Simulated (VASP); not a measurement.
# CsPbCl3 (P4/mmm) in VASP: further runs

Runs on CsPbCl3. Level: r2SCAN. Tasks: single point.

Program: VASP 6.6.1. These are calculated values, not measurements. Logs are shortened: lines on timing, memory, paths and dates and some standing lists are left out, and cuts for length are marked.

### Step 1. The cell of the first run

Symmetry: P4/mmm, No. 123, tetragonal system. The conventional cell has a = 5.676 Å, b = 5.676 Å, c = 5.449 Å, α = 90.00°, β = 90.00°, γ = 90.00°. Cs (site symmetry 4/mmm) has 12 Cl at 3.93 to 4.01 Å and 8 Pb at 4.85 Å within 5.2 Å. Within 3.6 Å of Pb (site symmetry 4/mmm) lie 6 Cl at 2.72 to 2.84 Å. Within 3.7 Å of Cl (site symmetry mmm) lie 2 Pb at 2.84 Å. Cl (site symmetry 4/mmm) has 2 Pb at 2.72 Å within 3.6 Å.

### Step 2. Single point, r2SCAN

The input, POSCAR:

```
CsPbCl3
1.0
    5.6758069162      0.0000000000      0.0000000000
    0.0000000000      5.6758069162      0.0000000000
    0.0000000000      0.0000000000      5.4487746395
Cs Pb Cl
1 1 3
Direct
    0.0000000000      0.0000000000      0.0000000000
    0.5000000000      0.5000000000      0.5000000000
    0.0000000000      0.5000000000      0.5000000000
    0.5000000000      0.0000000000      0.5000000000
    0.5000000000      0.5000000000      0.0000000000
```

The input, INCAR.step1:

```
SYSTEM = CsPbCl3
ALGO = Normal
EDIFF = 1E-4
ENCUT = 520
GGA = PE
ISMEAR = 0
LASPH = .True.
LCHARG = .False.
LREAL = .False.
LWAVE = .True.
NBANDS = 30
NELM = 80
PREC = Accurate
SIGMA = 0.02
```

The input, INCAR.step2:

```
SYSTEM = CsPbCl3
ALGO = Normal
EDIFF = 1E-6
ENCUT = 520
ISIF = 2
ISMEAR = 0
ISTART = 1
LASPH = .True.
LCHARG = .False.
LMIXTAU = .True.
LREAL = .False.
LWAVE = .False.
METAGGA = R2SCAN
NBANDS = 30
NELM = 80
PREC = Accurate
SIGMA = 0.02
```

The input, KPOINTS:

```
k-points
0
Gamma
  6 6 6
  0 0 0
```

Potentials or basis: VASP PAW PBE potentials, release 64 (Cs_sv, Pb_d, Cl).

On the command line:

```console
$ cat potpaw_PBE.64/Cs_sv/POTCAR potpaw_PBE.64/Pb_d/POTCAR potpaw_PBE.64/Cl/POTCAR > POTCAR
$ cp INCAR.step1 INCAR
$ mpirun -np 1 vasp_std > vasp.out
$ cp INCAR.step2 INCAR
$ mpirun -np 1 vasp_std > vasp.out
```

OUTCAR:

```text
SYSTEM = CsPbCl3
   EDIFF = 1E-6
   ENCUT = 520
   ISIF = 2
   ISMEAR = 0
   ISTART = 1
   LASPH = .True.
   LREAL = .False.
   METAGGA = R2SCAN
   NELM = 80
   PREC = Accurate

 ion  position               nearest neighbor table
   1  0.000  0.000  0.000-
   2  0.500  0.500  0.500-   5 2.72   5 2.72   3 2.84   4 2.84   4 2.84   3 2.84
   3  0.000  0.500  0.500-   2 2.84   2 2.84
   4  0.500  0.000  0.500-   2 2.84   2 2.84
   5  0.500  0.500  0.000-   2 2.72   2 2.72

  LATTYP: Found a simple tetragonal cell.
 ALAT       =     5.6758069162
 C/A-ratio  =     0.9600000000

  Lattice vectors:

 A1 = (   5.6758069162,   0.0000000000,   0.0000000000)
 A2 = (   0.0000000000,   5.6758069162,   0.0000000000)
 A3 = (   0.0000000000,   0.0000000000,   5.4487746395)

Analysis of symmetry for initial positions (statically):
=====================================================================
 Subroutine PRICEL returns:
 Original cell was already a primitive cell.

 Routine SETGRP: Setting up the symmetry group for a
 simple tetragonal supercell.

 Subroutine GETGRP returns: Found 16 space group operations
 (whereof 16 operations were pure point group operations)
 out of a pool of 16 trial point group operations.

The static configuration has the point symmetry D_4h.

Analysis of symmetry for dynamics (positions and initial velocities):
=====================================================================
 Subroutine PRICEL returns:
 Original cell was already a primitive cell.

 Routine SETGRP: Setting up the symmetry group for a
 simple tetragonal supercell.

 Subroutine GETGRP returns: Found 16 space group operations
 (whereof 16 operations were pure point group operations)
 out of a pool of 16 trial point group operations.

The dynamic configuration has the point symmetry D_4h.

 Subroutine INISYM returns: Found 16 space group operations
 (whereof 16 operations are pure point group operations),
 and found     1 'primitive' translations

----------------------------------------------------------------------------------------

                                     Primitive cell

  volume of cell :     175.5311

  direct lattice vectors                    reciprocal lattice vectors
     5.675806916  0.000000000  0.000000000     0.176186402  0.000000000  0.000000000
     0.000000000  5.675806916  0.000000000     0.000000000  0.176186402  0.000000000
     0.000000000  0.000000000  5.448774639     0.000000000  0.000000000  0.183527502

  length of vectors
     5.675806916  5.675806916  5.448774639     0.176186402  0.176186402  0.183527502

  position of ions in fractional coordinates (direct lattice)
     0.000000000  0.000000000  0.000000000
     0.500000000  0.500000000  0.500000000
     0.000000000  0.500000000  0.500000000
     0.500000000  0.000000000  0.500000000
     0.500000000  0.500000000  0.000000000

  ion indices of the primitive-cell ions
   primitive index   ion index
                 1           1
                 2           2
                 3           3
                 4           4
                 5           5

----------------------------------------------------------------------------------------

 KPOINTS: k-points

Automatic generation of k-mesh.
 Grid dimensions read from file:
 generate k-points for:    6    6    6

 Generating k-lattice:

  Cartesian coordinates                     Fractional coordinates (reciprocal lattice)
     0.029364400  0.000000000  0.000000000     0.166666667  0.000000000  0.000000000
     0.000000000  0.029364400  0.000000000     0.000000000  0.166666667  0.000000000
     0.000000000  0.000000000  0.030587917     0.000000000  0.000000000  0.166666667

  Length of vectors
     0.029364400  0.029364400  0.030587917

  Shift w.r.t. Gamma in fractional coordinates (k-lattice)
     0.000000000  0.000000000  0.000000000

 Subroutine IBZKPT returns following result:
 ===========================================

 Found     40 irreducible k-points:

 Following reciprocal coordinates:
            Coordinates               Weight
  0.000000  0.000000  0.000000      1.000000
  0.166667  0.000000  0.000000      4.000000
  0.333333  0.000000  0.000000      4.000000
  0.500000  0.000000  0.000000      2.000000
  0.166667  0.166667  0.000000      4.000000
  0.333333  0.166667  0.000000      8.000000
[... 16 lines left out ...]
  0.333333  0.000000  0.333333      8.000000
  0.500000  0.000000  0.333333      4.000000
 [... further k-points ...]
   k-points           NKPTS =     40   k-points in BZ     NKDIM =     40   number of bands    NBANDS=     30
   number of dos      NEDOS =    301   number of ions     NIONS =      5
   total plane-waves  NPLWV =  74088
   dimension x,y,z NGX =    42 NGY =   42 NGZ =   42
   dimension x,y,z NGXF=    84 NGYF=   84 NGZF=   84
   ions per type =               1   1   3
   NGX,Y,Z   is equivalent  to a cutoff of  12.30, 12.30, 12.81 a.u.
   NGXF,Y,Z  is equivalent  to a cutoff of  24.60, 24.60, 25.63 a.u.
 SYSTEM =  CsPbCl3
   PREC   = accura    normal or accurate (medium, high low for compatibility)
   ISTART =      1    job   : 0-new  1-cont  2-samecut
   ICHARG =      0    charge: 1-file 2-atom 10-const
   ISPIN  =      1    spin polarized calculation?
   LNONCOLLINEAR =      F non collinear calculations
   LSORBIT =      F    spin-orbit coupling
   LASPH  =      T    aspherical Exc in radial PAW
   ENCUT  =  520.0 eV  38.22 Ry    6.18 a.u.  10.55 10.55 10.13*2*pi/ulx,y,z
   NELM   =     80;   NELMIN=  2; NELMDL=  0     # of ELM steps
   EDIFF  = 0.1E-05   stopping-criterion for ELM
   LREAL  =      F    real-space projection
   EDIFFG = 0.1E-04   stopping-criterion for IOM
   NSW    =      0    number of steps for IOM
   IBRION =     -1    ionic relax: 0-MD 1-quasi-New 2-CG
   NFREE  =      0    steps in history (QN), initial steepest desc. (CG)
   ISIF   =      2    stress and relaxation
   ISYM   =      2    0-nonsym 1-usesym 2-fastsym
   POTIM  = 0.5000    time-step for ionic-motion
   TEBEG  =    0.0;   TEEND  =   0.0 temperature during run
   PSTRESS=    0.0 pullay stress
   NELECT =      44.0000    total number of electrons
   NUPDOWN=      -1.0000    fix difference up-down
   EMIN   =  10.00;   EMAX   =-10.00  energy-range for DOS
   EFERMI =   0.00;   METHOD = LEGACY
   ISMEAR =     0;   SIGMA  =   0.02  broadening in eV -4-tet -1-fermi 0-gaus
   EFERMI_NEDOS =   21; number of points for ismear=-14 and -15
   IALGO  =     38    algorithm
   IMIX   =      4    mixing-type and parameters
     AMIX     =   0.40;   BMIX     =  1.00
     AMIX_MAG =   1.60;   BMIX_MAG =  1.00
  volume/ion in A,a.u.               =      35.11       236.91
  Fermi-wavevector in a.u.,A,eV,Ry     =   1.032225  1.950622 14.496850  1.065488
  Thomas-Fermi vector in A             =   2.166412
   LORBIT       =      0    0 simple, 1 ext, 2 COOP (PROOUT), +10 PAW based schemes
   METAGGA = R2SCAN    functional components
   LHFCALC =     F    Hartree Fock is set to
   AEXX    =    0.0000 exact exchange contribution
   IVDW    =     0    specifies the selected vdW correction
   LEPSILON=     F    determine dielectric tensor
   LRPA    =     F    only Hartree local field effects (RPA)
 non-spin polarized calculation
 Gauss-broadening in eV      SIGMA  =   0.02
  energy-cutoff  :      520.00
  volume of cell :      175.53
 maximum number of plane-waves:      4756
   NGX = 21   NGY = 21   NGZ = 21

 number of electron      44.0000005 magnetization

 Free energy of the ion-electron system (eV)
  ---------------------------------------------------
  ext. energy  EPLUGINS =         0.00000000
  ---------------------------------------------------
  free energy    TOTEN  =      -108.12655728 eV

  energy without entropy =     -108.12655728  energy(sigma->0) =     -108.12655728

 E-fermi :   1.7559     XC(G=0):  -8.2694

 val. band max:        1.6702042367   @ k =   0.5000   0.5000   0.5000
 cond. band min:       3.8246764624   @ k =   0.5000   0.5000   0.5000
 fundamental gap:      2.1544722257
 Fermi energy:         1.7559048791

 k-point     1 :       0.0000    0.0000    0.0000
  band No.  band energies     occupation
      1     -20.4051      2.00000
      2     -15.8823      2.00000
      3     -15.7651      2.00000
      4     -15.5262      2.00000
      5     -15.5144      2.00000
      6     -15.5144      2.00000
[... 22 lines left out ...]
     29       8.0844      0.00000
     30       8.0844      0.00000

 k-point     2 :       0.1667    0.0000    0.0000
  band No.  band energies     occupation
      1     -20.4046      2.00000
      2     -15.8786      2.00000
      3     -15.7450      2.00000
      4     -15.5265      2.00000
      5     -15.5148      2.00000
      6     -15.5144      2.00000
[... 22 lines left out ...]
     29       7.4478      0.00000
     30       8.1338      0.00000

 k-point     3 :       0.3333    0.0000    0.0000
  band No.  band energies     occupation
      1     -20.4035      2.00000
      2     -15.8736      2.00000
      3     -15.7013      2.00000
      4     -15.5272      2.00000
      5     -15.5154      2.00000
      6     -15.5144      2.00000
[... 22 lines left out ...]
     29       7.6877      0.00000
     30       8.4955      0.00000

 k-point     4 :       0.5000    0.0000    0.0000
  band No.  band energies     occupation
      1     -20.4029      2.00000
      2     -15.8719      2.00000
      3     -15.6781      2.00000
      4     -15.5275      2.00000
      5     -15.5158      2.00000
      6     -15.5144      2.00000
[... 616 lines left out ...]
     29       7.6869      0.00000
     30       8.4421      0.00000

 k-point    23 :       0.3333    0.0000    0.3333
  band No.  band energies     occupation
      1     -20.4013      2.00000
      2     -15.7436      2.00000
      3     -15.6690      2.00000
      4     -15.5271      2.00000
      5     -15.5173      2.00000
      6     -15.5163      2.00000
[... 22 lines left out ...]
     29       8.0084      0.00000
     30       8.3472      0.00000

 k-point    24 :       0.5000    0.0000    0.3333
  band No.  band energies     occupation
      1     -20.4008      2.00000
      2     -15.7426      2.00000
      3     -15.6406      2.00000
      4     -15.5275      2.00000
      5     -15.5176      2.00000
      6     -15.5163      2.00000
[... 22 lines left out ...]
     29       8.2108      0.00000
     30       8.3033      0.00000

 [... further k-points ...]

------------------------ aborting loop because EDIFF is reached ----------------------------------------

  FORCE on cell =-STRESS in cart. coord.  units (eV):
  Direction    XX          YY          ZZ          XY          YZ          ZX
  --------------------------------------------------------------------------------------
  -------------------------------------------------------------------------------------
  Total        0.3308572      0.3308572      3.1302342      0.0000000      0.0000000      0.0000000
  in kB        3.0199317      3.0199317     28.5715201      0.0000000      0.0000000      0.0000000
  external PRESSURE =      11.5371278 kB  Pullay stress =       0.0000000 kB

 VOLUME and BASIS-vectors are now :
 -----------------------------------------------------------------------------
  energy-cutoff  :      520.00
  volume of cell :      175.53
      direct lattice vectors                 reciprocal lattice vectors
     5.675806916  0.000000000  0.000000000     0.176186402  0.000000000  0.000000000
     0.000000000  5.675806916  0.000000000     0.000000000  0.176186402  0.000000000
     0.000000000  0.000000000  5.448774639     0.000000000  0.000000000  0.183527502

 POSITION                                       TOTAL-FORCE (eV/Angst)
 -----------------------------------------------------------------------------------
      0.00000      0.00000      0.00000         0.000000      0.000000      0.000000
      2.83790      2.83790      2.72439         0.000000      0.000000      0.000000
      0.00000      2.83790      2.72439         0.000000      0.000000      0.000000
      2.83790      0.00000      2.72439         0.000000      0.000000      0.000000
      2.83790      2.83790      0.00000         0.000000      0.000000      0.000000
 -----------------------------------------------------------------------------------
    total drift:                                0.000000     -0.000000     -0.000000

  FREE ENERGIE OF THE ION-ELECTRON SYSTEM (eV)
  ---------------------------------------------------
  free  energy   TOTEN  =      -108.1265572798 eV

  energy  without entropy=     -108.1265572798  energy(sigma->0) =     -108.12655728
```

It took 5.7 min on 1 thread of Intel Xeon Platinum 8488C (Sapphire Rapids), shared host; peak memory 0.42 GiB.

What came out:

```
Free energy            : -108.1266 eV
Pressure               : 1.2 GPa
Band gap on the k mesh : 2.15 eV
```

Stress tensor (GPa, compression positive):
```
0.30 0.00 0.00
0.00 0.30 0.00
0.00 0.00 2.86
```

Levels at points of the mesh, in eV from the valence-band top:
```
           k point  band 20  band 21  band 22  band 23  band 24  band 25
(0.00, 0.00, 0.00)    -2.79    -2.79    -2.78     3.75     4.50     4.62
(0.50, 0.00, 0.00)    -2.95    -2.89    -1.93     3.33     5.04     5.42
(0.50, 0.50, 0.00)    -3.00    -2.50    -1.07     2.85     2.85     5.76
(0.00, 0.00, 0.50)    -2.90    -2.90    -1.61     3.54     5.15     5.50
(0.50, 0.00, 0.50)    -3.01    -2.48    -0.78     2.71     3.07     5.07
(0.50, 0.50, 0.50)    -2.47    -2.47     0.00     2.15     2.15     2.49
```

Caveat: the PAW data sets were made with another functional, which shifts forces and pressure a little; spin-orbit coupling is left out, which moves the levels of the heavy elements. A k mesh can miss the band edges.

### Step 3. Single point, r2SCAN (strain along c alone, the other axes held: -2.0 %)

POSCAR, as its differences from that of step 2:

```diff
@@ -4,3 +4,3 @@
     0.0000000000      5.6758069162      0.0000000000
-    0.0000000000      0.0000000000      5.4487746395
+    0.0000000000      0.0000000000      5.5622907778
 Cs Pb Cl
```

The input, INCAR.step1:

```
  PREC = Accurate
  ENCUT = 520
  ISMEAR = 0
  SIGMA = 0.02
  LREAL = F
  LASPH = T
  NELM = 80
  NBANDS = 30
  GGA = PE
  ALGO = Normal
  EDIFF = 1E-4
  LWAVE = T
  LCHARG = F
```

The input, INCAR.step2:

```
  PREC = Accurate
  ENCUT = 520
  EDIFF = 1E-6
  ISMEAR = 0
  SIGMA = 0.02
  LREAL = F
  LASPH = T
  NELM = 80
  ALGO = Normal
  ISIF = 2
  LWAVE = F
  LCHARG = T
  METAGGA = R2SCAN
  LMIXTAU = T
  LELF = T
  LVHAR = T
  NBANDS = 30
  ISTART = 1
```

The input, KPOINTS:

```
regular mesh
0
Gamma
  6 6 6
```

Potentials or basis: VASP PAW PBE potentials, release 64 (Cs_sv, Pb_d, Cl).

On the command line:

```console
$ cat potpaw_PBE.64/Cs_sv/POTCAR potpaw_PBE.64/Pb_d/POTCAR potpaw_PBE.64/Cl/POTCAR > POTCAR
$ cp INCAR.step1 INCAR
$ mpirun -np 1 vasp_std > vasp.out
$ cp INCAR.step2 INCAR
$ mpirun -np 1 vasp_std > vasp.out
```

Wall time 5.8 min (1 thread of Intel Xeon Platinum 8488C (Sapphire Rapids), shared host); peak memory 0.43 GiB.

It converged, with:

- Free energy: -108.1739 eV
- Pressure: 0.5 GPa
- Band gap on the k mesh: 2.33 eV

Stress tensor (GPa, compression positive):
```
0.11 0.00 0.00
0.00 0.11 0.00
0.00 0.00 1.23
```

Levels at points of the mesh, in eV from the valence-band top:
| k point | band 20 | band 21 | band 22 | band 23 | band 24 | band 25 |
| --- | --- | --- | --- | --- | --- | --- |
| (0.00, 0.00, 0.00) | -2.61 | -2.61 | -2.60 | 3.89 | 4.72 | 4.77 |
| (0.50, 0.00, 0.00) | -2.73 | -2.70 | -1.77 | 3.43 | 5.19 | 5.62 |
| (0.50, 0.50, 0.00) | -2.83 | -2.30 | -0.92 | 2.95 | 2.95 | 5.59 |
| (0.00, 0.00, 0.50) | -2.70 | -2.70 | -1.63 | 3.53 | 5.25 | 5.67 |
| (0.50, 0.00, 0.50) | -2.84 | -2.30 | -0.79 | 2.88 | 3.05 | 5.26 |
| (0.50, 0.50, 0.50) | -2.29 | -2.29 | 0.00 | 2.33 | 2.33 | 2.49 |

Caveat: the cell differs from its parent crystal (strain along c alone, the other axes held: -2.0 %); the PAW data sets were made with another functional, which shifts forces and pressure a little; spin-orbit coupling is left out, which moves the levels of the heavy elements.

### Step 4. Single point, r2SCAN

This run uses another cell than the first one, of 35.84 Å³/atom.

POSCAR is that of step 3.

The input, INCAR.step1:

```
SYSTEM = CsPbCl3
ALGO = Normal ; EDIFF = 1E-4
ENCUT = 520 ; GGA = PE
ISMEAR = 0 ; LASPH = .True.
LCHARG = .False. ; LREAL = .False.
LWAVE = .True. ; NBANDS = 30
NELM = 80 ; PREC = Accurate
SIGMA = 0.02
```

The input, INCAR.step2:

```
SYSTEM = CsPbCl3
ALGO = Normal ; EDIFF = 1E-7
ENCUT = 520 ; ISIF = 2
ISMEAR = 0 ; ISTART = 1
LASPH = .True. ; LCHARG = .False.
LMIXTAU = .True. ; LREAL = .False.
LWAVE = .False. ; METAGGA = R2SCAN
NBANDS = 30 ; NELM = 80
PREC = Accurate ; SIGMA = 0.02
```

The input, KPOINTS:

```
k-points
0
Gamma
  6 6 6
  0 0 0
```

On the command line:

```console
$ cat potpaw_PBE.64/Cs_sv/POTCAR potpaw_PBE.64/Pb_d/POTCAR potpaw_PBE.64/Cl/POTCAR > POTCAR
$ cp INCAR.step1 INCAR
$ mpirun -np 1 vasp_std > vasp.out
$ cp INCAR.step2 INCAR
$ mpirun -np 1 vasp_std > vasp.out
```

Wall time 6.8 min (1 thread of Intel Xeon Platinum 8488C (Sapphire Rapids), shared host); peak memory 0.42 GiB.

Results (log left out):

| Property | Result |
| --- | --- |
| Free energy | -108.1739 eV |
| Pressure | 0.5 GPa |
| Band gap on the k mesh | 2.33 eV |

Stress tensor (GPa, compression positive):
```
0.11 0.00 0.00
0.00 0.11 0.00
0.00 0.00 1.23
```

Levels at points of the mesh, in eV from the valence-band top:
```csv
k point,band 20,band 21,band 22,band 23,band 24,band 25
"(0.00, 0.00, 0.00)",-2.61,-2.61,-2.60,3.89,4.72,4.77
"(0.50, 0.00, 0.00)",-2.73,-2.70,-1.77,3.43,5.19,5.62
"(0.50, 0.50, 0.00)",-2.83,-2.30,-0.92,2.95,2.95,5.59
"(0.00, 0.00, 0.50)",-2.70,-2.70,-1.63,3.53,5.25,5.67
"(0.50, 0.00, 0.50)",-2.84,-2.30,-0.79,2.88,3.05,5.26
"(0.50, 0.50, 0.50)",-2.29,-2.29,0.00,2.33,2.33,2.49
```

Caveat: the PAW data sets were made with another functional, which shifts forces and pressure a little; spin-orbit coupling is left out, which moves the levels of the heavy elements. A k mesh can miss the band edges.
